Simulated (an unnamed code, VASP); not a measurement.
**AsPt3Se3: VASP beside the unnamed code**

```
CELL_PARAMETERS angstrom
4.50122 2.59878 2.15682
-4.50122 2.59878 2.15682
0.00000 -5.19756 2.15682
ATOMIC_POSITIONS crystal
Pt 0.20520 0.20520 0.58960
Pt 0.58960 0.20520 0.20520
Pt 0.20520 0.58960 0.20520
Se 0.65320 0.65320 0.03760
Se 0.03760 0.65320 0.65320
Se 0.65320 0.03760 0.65320
As 0.74500 0.74500 0.74500
```

Alike in both runs: task single point; functional PBE; k mesh 7 × 7 × 7; no spin polarisation.

|  | VASP | unnamed code |
| --- | --- | --- |
| version | VASP 6.6.1 | unnamed code |
| potentials or method | VASP PAW PBE potentials, release 64 (Pt, Se, As), cutoff 500 eV | PAW plane waves |
| occupations | fermi-dirac, width 0.1 eV | fermi-dirac |
| valence electrons in the cell | 53 | 117 |

```csv
,VASP,unnamed code,unnamed code less VASP
pressure (GPa),9.1,8.6,-0.48
"traceless stress, the component that is largest in VASP (GPa)",-18.79,-18.34,+0.457
rms of the force components (eV/Å),3.297,3.208,-0.0882
```

Atom by atom the forces differ by 0.088 eV/Å (rms over components). VASP's potentials hold 53 valence electrons a cell and the unnamed code's 117, so a difference there can come from the potentials and not from the codes. The unnamed code's warnings: structure snapped to symmetry.

Spin-orbit coupling is off throughout.
